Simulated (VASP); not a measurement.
# MoAsI in VASP: single point with PBE+D3(BJ)

Aim: the single point of MoAsI with PBE+D3(BJ).

Everything below comes from runs of VASP 6.6.1. Logs are shortened: lines on timing, memory, paths and dates and some standing lists are left out, and cuts for length are marked.

**1. The cell of the first run**

The cell holds a sheet with vacuum, 6 atoms: a = 3.430 Å, b = 3.430 Å, c = 43.972 Å, α = 90.00°, β = 90.00°, γ = 120.00°.

**2. Single point, PBE+D3(BJ)**

File INCAR:

```
SYSTEM = MoAsI
  ALGO = Normal
  DIPOL = 0.5 0.5 0.284
  EDIFF = 1E-6
  ENCUT = 400
  GGA = PE
  GGA_COMPAT = .False.
  IDIPOL = 3
  ISIF = 2
  ISMEAR = 0
  IVDW = 12
  LASPH = .True.
  LCHARG = .False.
  LDIPOL = .True.
  LREAL = .False.
  LWAVE = .False.
  NBANDS = 35
  NELM = 120
  NELMDL = -8
  PREC = Accurate
  SIGMA = 0.1
```

File KPOINTS:

```
k-points
0
Gamma
  12 12 1
  0 0 0
```

File POSCAR:

```
MoAsI
1.0
    3.4301170499      0.0000003051      0.0000000000
   -1.7150587891      2.9705683506      0.0000000000
    0.0000000000      0.0000000000     43.9717600000
Mo As I
2 2 2
Direct
    0.0000000000      0.0000000000      0.2209896935
    0.0000000000      0.0000000000      0.3475570283
    0.6666666667      0.3333333333      0.2556225756
    0.6666666667      0.3333333333      0.3129241462
    0.6666666667      0.3333333333      0.1744104394
    0.6666666667      0.3333333333      0.3941362824
```

Potentials or basis: VASP PAW PBE potentials, release 64 (Mo_sv, As, I).

Command:

```
cat potpaw_PBE.64/Mo_sv/POTCAR potpaw_PBE.64/As/POTCAR potpaw_PBE.64/I/POTCAR > POTCAR
mpirun -np 1 vasp_std > vasp.out
```

OUTCAR:

```text
SYSTEM = MoAsI
   EDIFF = 1E-6
   ENCUT = 400
   GGA = PE
   ISIF = 2
   ISMEAR = 0
   IVDW = 12
   LASPH = .True.
   LREAL = .False.
   NELM = 120
   NELMDL = -8
   PREC = Accurate
 IVDW          = 12

 ion  position               nearest neighbor table
   1  0.000  0.000  0.221-   3 2.50   3 2.50   3 2.50   5 2.85   5 2.85   5 2.85
   2  0.000  0.000  0.348-   4 2.50   4 2.50   4 2.50   6 2.85   6 2.85   6 2.85
   3  0.667  0.333  0.256-   1 2.50   1 2.50   1 2.50   4 2.52
   4  0.667  0.333  0.313-   2 2.50   2 2.50   2 2.50   3 2.52
   5  0.667  0.333  0.174-   1 2.85   1 2.85   1 2.85
   6  0.667  0.333  0.394-   2 2.85   2 2.85   2 2.85

  LATTYP: Found a hexagonal cell.
 ALAT       =     3.4301170499
 C/A-ratio  =    12.8193176385

  Lattice vectors:

 A1 = (   3.4301170499,   0.0000003051,   0.0000000000)
 A2 = (  -1.7150587891,   2.9705683506,   0.0000000000)
 A3 = (   0.0000000000,   0.0000000000,  43.9717600000)

Analysis of symmetry for initial positions (statically):
=====================================================================
 Subroutine PRICEL returns:
 Original cell was already a primitive cell.

 Routine SETGRP: Setting up the symmetry group for a
 hexagonal supercell.

 Subroutine GETGRP returns: Found 12 space group operations
 (whereof  6 operations were pure point group operations)
 out of a pool of 24 trial point group operations.

The static configuration has the point symmetry C_3v.
 The point group associated with its full space group is D_3h.

Analysis of symmetry for dynamics (positions and initial velocities):
=====================================================================
 Subroutine PRICEL returns:
 Original cell was already a primitive cell.

 Routine SETGRP: Setting up the symmetry group for a
 hexagonal supercell.

 Subroutine GETGRP returns: Found 12 space group operations
 (whereof  6 operations were pure point group operations)
 out of a pool of 24 trial point group operations.

The dynamic configuration has the point symmetry C_3v.
 The point group associated with its full space group is D_3h.

 Subroutine INISYM returns: Found 12 space group operations
 (whereof  6 operations are pure point group operations),
 and found     1 'primitive' translations

----------------------------------------------------------------------------------------

                                     Primitive cell

  volume of cell :     448.0457

  direct lattice vectors                    reciprocal lattice vectors
     3.430117050  0.000000305  0.000000000     0.291535226  0.168317976  0.000000000
    -1.715058789  2.970568351  0.000000000    -0.000000030  0.336635899  0.000000000
     0.000000000  0.000000000 43.971760000     0.000000000  0.000000000  0.022741869

  length of vectors
     3.430117050  3.430117050 43.971760000     0.336635899  0.336635899  0.022741869

  position of ions in fractional coordinates (direct lattice)
     0.000000000  0.000000000  0.220989694
     0.000000000  0.000000000  0.347557028
     0.666666667  0.333333333  0.255622576
     0.666666667  0.333333333  0.312924146
     0.666666667  0.333333333  0.174410439
     0.666666667  0.333333333  0.394136282

  ion indices of the primitive-cell ions
   primitive index   ion index
                 1           1
                 2           2
                 3           3
                 4           4
                 5           5
                 6           6

----------------------------------------------------------------------------------------

 KPOINTS: k-points

Automatic generation of k-mesh.
 Grid dimensions read from file:
 generate k-points for:   12   12    1

 Generating k-lattice:

  Cartesian coordinates                     Fractional coordinates (reciprocal lattice)
     0.024294602  0.014026498  0.000000000     0.083333333  0.000000000  0.000000000
    -0.000000002  0.028052992  0.000000000    -0.000000000  0.083333333  0.000000000
     0.000000000  0.000000000  0.022741869     0.000000000  0.000000000  1.000000000

  Length of vectors
     0.028052992  0.028052992  0.022741869

  Shift w.r.t. Gamma in fractional coordinates (k-lattice)
     0.000000000  0.000000000  0.000000000

 Subroutine IBZKPT returns following result:
 ===========================================

 Found     19 irreducible k-points:

 Following reciprocal coordinates:
            Coordinates               Weight
  0.000000  0.000000  0.000000      1.000000
  0.083333  0.000000  0.000000      6.000000
  0.166667  0.000000  0.000000      6.000000
  0.250000  0.000000  0.000000      6.000000
  0.333333  0.000000  0.000000      6.000000
  0.416667  0.000000  0.000000      6.000000
[... 11 lines left out ...]
  0.333333  0.250000  0.000000     12.000000
  0.333333  0.333333  0.000000      2.000000
   k-points           NKPTS =     19   k-points in BZ     NKDIM =     19   number of bands    NBANDS=     35
   number of dos      NEDOS =    301   number of ions     NIONS =      6
   total plane-waves  NPLWV = 165888
   dimension x,y,z NGX =    24 NGY =   24 NGZ =  288
   dimension x,y,z NGXF=    48 NGYF=   48 NGZF=  576
   ions per type =               2   2   2
   NGX,Y,Z   is equivalent  to a cutoff of  11.63, 11.63, 10.89 a.u.
   NGXF,Y,Z  is equivalent  to a cutoff of  23.26, 23.26, 21.78 a.u.
 SYSTEM =  MoAsI
   PREC   = accura    normal or accurate (medium, high low for compatibility)
   ISTART =      0    job   : 0-new  1-cont  2-samecut
   ICHARG =      2    charge: 1-file 2-atom 10-const
   ISPIN  =      1    spin polarized calculation?
   LNONCOLLINEAR =      F non collinear calculations
   LSORBIT =      F    spin-orbit coupling
   LASPH  =      T    aspherical Exc in radial PAW
   ENCUT  =  400.0 eV  29.40 Ry    5.42 a.u.   5.59  5.59 71.71*2*pi/ulx,y,z
   NELM   =    120;   NELMIN=  2; NELMDL= -8     # of ELM steps
   EDIFF  = 0.1E-05   stopping-criterion for ELM
   LREAL  =      F    real-space projection
   EDIFFG = 0.1E-04   stopping-criterion for IOM
   NSW    =      0    number of steps for IOM
   IBRION =     -1    ionic relax: 0-MD 1-quasi-New 2-CG
   NFREE  =      0    steps in history (QN), initial steepest desc. (CG)
   ISIF   =      2    stress and relaxation
   ISYM   =      2    0-nonsym 1-usesym 2-fastsym
   POTIM  = 0.5000    time-step for ionic-motion
   TEBEG  =    0.0;   TEEND  =   0.0 temperature during run
   PSTRESS=    0.0 pullay stress
   NELECT =      52.0000    total number of electrons
   NUPDOWN=      -1.0000    fix difference up-down
   EMIN   =  10.00;   EMAX   =-10.00  energy-range for DOS
   EFERMI =   0.00;   METHOD = LEGACY
   ISMEAR =     0;   SIGMA  =   0.10  broadening in eV -4-tet -1-fermi 0-gaus
   EFERMI_NEDOS =   21; number of points for ismear=-14 and -15
   IALGO  =     38    algorithm
   IMIX   =      4    mixing-type and parameters
     AMIX     =   0.40;   BMIX     =  1.00
     AMIX_MAG =   1.60;   BMIX_MAG =  1.00
  volume/ion in A,a.u.               =      74.67       503.93
  Fermi-wavevector in a.u.,A,eV,Ry     =   0.798549  1.509040  8.676180  0.637681
  Thomas-Fermi vector in A             =   1.905482
   LORBIT       =      0    0 simple, 1 ext, 2 COOP (PROOUT), +10 PAW based schemes
   GGA     = PE    functional components
   LHFCALC =     F    Hartree Fock is set to
   AEXX    =    0.0000 exact exchange contribution
   IVDW    =    12    specifies the selected vdW correction
   LEPSILON=     F    determine dielectric tensor
   LRPA    =     F    only Hartree local field effects (RPA)
 non-spin polarized calculation
 Gauss-broadening in eV      SIGMA  =   0.10
  energy-cutoff  :      400.00
  volume of cell :      448.05
 maximum number of plane-waves:      8255
 NGX is ok and might be reduce to    24

 dipolmoment           0.000000      0.000000      0.000002 electrons x Angstroem

 number of electron      51.9999996 magnetization

 dipolmoment           0.000000      0.000000     -0.000001 electrons x Angstroem

 Free energy of the ion-electron system (eV)
  ---------------------------------------------------
  ext. energy  EPLUGINS =         0.00000000
  ---------------------------------------------------
  free energy    TOTEN  =       -33.58827361 eV

  energy without entropy =      -33.56569159  energy(sigma->0) =      -33.57698260

 E-fermi :  -0.0186     XC(G=0):  -3.4684

 val. band max:       -0.0223859290   @ k =   0.3333   0.0833   0.0000
 cond. band min:      -0.0109552139   @ k =   0.3333   0.0000   0.0000
 fundamental gap:      0.0114307151
 Fermi energy:        -0.0186412348

 k-point     1 :       0.0000    0.0000    0.0000
  band No.  band energies     occupation
      1     -61.4102      2.00000
      2     -61.4102      2.00000
      3     -35.5998      2.00000
      4     -35.5997      2.00000
      5     -35.4371      2.00000
      6     -35.4371      2.00000
[... 27 lines left out ...]
     34       3.1596      0.00000
     35       3.5650      0.00000

 k-point     2 :       0.0833    0.0000    0.0000
  band No.  band energies     occupation
      1     -61.4093      2.00000
      2     -61.4092      2.00000
      3     -35.5975      2.00000
      4     -35.5974      2.00000
      5     -35.4486      2.00000
      6     -35.4485      2.00000
[... 27 lines left out ...]
     34       3.1741      0.00000
     35       3.6846      0.00000

 k-point     3 :       0.1667    0.0000    0.0000
  band No.  band energies     occupation
      1     -61.4067      2.00000
      2     -61.4067      2.00000
      3     -35.5913      2.00000
      4     -35.5912      2.00000
      5     -35.4800      2.00000
      6     -35.4800      2.00000
[... 27 lines left out ...]
     34       3.2842      0.00000
     35       3.8893      0.00000

 k-point     4 :       0.2500    0.0000    0.0000
  band No.  band energies     occupation
      1     -61.4032      2.00000
      2     -61.4032      2.00000
      3     -35.5829      2.00000
      4     -35.5827      2.00000
      5     -35.5227      2.00000
      6     -35.5225      2.00000
[... 27 lines left out ...]
     34       3.8377      0.00000
     35       4.0829      0.00000

 k-point     5 :       0.3333    0.0000    0.0000
  band No.  band energies     occupation
      1     -61.3998      2.00000
      2     -61.3998      2.00000
      3     -35.5754      2.00000
      4     -35.5751      2.00000
      5     -35.5641      2.00000
      6     -35.5640      2.00000
[... 448 lines left out ...]
 k-point    17 :       0.2500    0.2500    0.0000
  band No.  band energies     occupation
      1     -61.3963      2.00000
      2     -61.3963      2.00000
      3     -35.5765      2.00000
      4     -35.5765      2.00000
      5     -35.5650      2.00000
      6     -35.5647      2.00000
[... 27 lines left out ...]
     34       3.8678      0.00000
     35       4.1165      0.00000

 k-point    18 :       0.3333    0.2500    0.0000
  band No.  band energies     occupation
      1     -61.3950      2.00000
      2     -61.3950      2.00000
      3     -35.5784      2.00000
      4     -35.5784      2.00000
      5     -35.5623      2.00000
      6     -35.5620      2.00000
[... 27 lines left out ...]
     34       3.7122      0.00000
     35       4.1451      0.00000

 k-point    19 :       0.3333    0.3333    0.0000
  band No.  band energies     occupation
      1     -61.3945      2.00000
      2     -61.3945      2.00000
      3     -35.5661      2.00000
      4     -35.5661      2.00000
      5     -35.5613      2.00000
      6     -35.5610      2.00000
[... 27 lines left out ...]
     34       3.7550      0.00000
     35       4.2738      0.00000

------------------------ aborting loop because EDIFF is reached ----------------------------------------

 vacuum level on the upper side and lower side of the slab       (xc-potential included)        -0.110        -0.110

 Edisp (eV)   -2.62444

 E8    (eV) :    -1.2038

  FORCE on cell =-STRESS in cart. coord.  units (eV):
  Direction    XX          YY          ZZ          XY          YZ          ZX
  --------------------------------------------------------------------------------------
  -------------------------------------------------------------------------------------
  Total      -0.12302    -0.12302    -0.03651    -0.00000     0.00000     0.00000
  in kB      -0.43991    -0.43991    -0.13055    -0.00000     0.00000     0.00000
  external pressure =       -0.34 kB  Pullay stress =        0.00 kB

 VOLUME and BASIS-vectors are now :
 -----------------------------------------------------------------------------
  energy-cutoff  :      400.00
  volume of cell :      448.05
      direct lattice vectors                 reciprocal lattice vectors
     3.430117050  0.000000305  0.000000000     0.291535226  0.168317976  0.000000000
    -1.715058789  2.970568351  0.000000000    -0.000000030  0.336635899  0.000000000
     0.000000000  0.000000000 43.971760000     0.000000000  0.000000000  0.022741869

 POSITION                                       TOTAL-FORCE (eV/Angst)
 -----------------------------------------------------------------------------------
      0.00000      0.00000      9.71731        -0.000000      0.000000     -0.026396
      0.00000      0.00000     15.28269        -0.000000      0.000000      0.026396
      1.71506      0.99019     11.24017         0.000000     -0.000000      0.004588
      1.71506      0.99019     13.75983         0.000000     -0.000000     -0.004588
      1.71506      0.99019      7.66913        -0.000000     -0.000000     -0.004870
      1.71506      0.99019     17.33087        -0.000000      0.000000      0.004870
 -----------------------------------------------------------------------------------
    total drift:                               -0.000000      0.000000      0.000131

  FREE ENERGIE OF THE ION-ELECTRON SYSTEM (eV)
  ---------------------------------------------------
  free  energy   TOTEN  =       -36.2127144781 eV

  energy  without entropy=      -36.1901324600  energy(sigma->0) =      -36.20142347

 vacuum level on the upper side and lower side of the slab         3.465         3.465
```

It took 7.9 min on 1 thread of Intel Xeon (Emerald Rapids), shared host; peak memory 0.55 GiB.

What came out:

| Property | Result |
| --- | --- |
| Free energy | -36.2127 eV |
| Largest force | 0.026 eV/Å |
| Band gap on the k mesh | zero (bands 26 and 27 overlap by 0.90 eV) |
| Dispersion energy per atom | -0.437 eV |

Forces on the atoms (eV/Å):
```
Mo   0.000  0.000 -0.026
Mo   0.000  0.000  0.026
As   0.000  0.000  0.005
As   0.000  0.000 -0.005
I    0.000  0.000 -0.005
I    0.000  0.000  0.005
```

Caveat: spin-orbit coupling is left out, which moves the levels of the heavy elements.
